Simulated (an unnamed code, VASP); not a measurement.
## MgO: VASP beside the unnamed code

```
CELL_PARAMETERS angstrom
-3.45178 0.00000 0.00000
-1.72589 -2.98933 0.00000
-0.76706 -1.32859 12.41895
ATOMIC_POSITIONS crystal
Mg 0.66667 0.62962 0.08335
Mg 0.66667 0.48147 0.41668
Mg 0.66667 0.33333 0.75002
Mg 0.33333 0.92592 0.91668
Mg 0.33333 0.22221 0.25002
Mg 0.33333 0.07407 0.58335
O 0.66667 0.25925 0.91668
O 0.66667 0.55555 0.25002
O 0.66667 0.40740 0.58335
O 0.33333 0.29629 0.08335
O 0.33333 0.14814 0.41668
O 0.33333 0.99999 0.75002
```

Alike in both runs: task single point; functional LDA; k mesh 8 × 8 × 2; occupations gaussian, width 0.05 eV; no spin polarisation.

|  | VASP | unnamed code |
| --- | --- | --- |
| version | VASP 6.6.1 | unnamed code |
| potentials or method | VASP PAW LDA potentials, release 64 (Mg, O), cutoff 520 eV | scalar-relativistic, plane waves, PAW |
| valence electrons in the cell | 48 | 96 |

The unnamed code gave:

```
gap on the k mesh at the Fermi level (eV)                     : 2.36
least direct gap on the mesh (eV)                             : 2.36
pressure (GPa)                                                : 0.9
traceless stress, the component that is largest in VASP (GPa) : 9.01
rms of the force components (eV/Å)                            : 0.797
```

Question: Which values does VASP return?

Answer: gap on the k mesh at the Fermi level (eV): 2.35; least direct gap on the mesh (eV): 2.35; pressure (GPa): -0.8; traceless stress, the component that is largest in VASP (GPa): 9.17; rms of the force components (eV/Å): 0.815.

LDA's correlation is that of Perdew and Zunger in VASP and of Perdew and Wang (1992) in the unnamed code. Atom by atom the forces differ by 0.021 eV/Å (rms over components). VASP's potentials hold 48 valence electrons a cell and the unnamed code's 96, so a difference there can come from the potentials and not from the codes.

How long it took:

|  | VASP | unnamed code |
| --- | --- | --- |
| wall time | not given | 34 s |
| run on | 1 core | 2 threads |
| processor | Intel Xeon 6975P-C (Granite Rapids) | Intel Xeon at 2.5 GHz (Skylake/Cascade Lake) |
| launch command | `mpirun -np 1 vasp_std > vasp.out` | `dft run input.yaml --threads 2 --pin off --max-ram 4096MiB --backend cpu --events-out ev --progress --plain --runs-dir out` |

Each time is that of a single run on a shared host, so it is rough. A run may also have computed things that aren't shown. The unnamed code was a development build. These times show the scale of the cost.
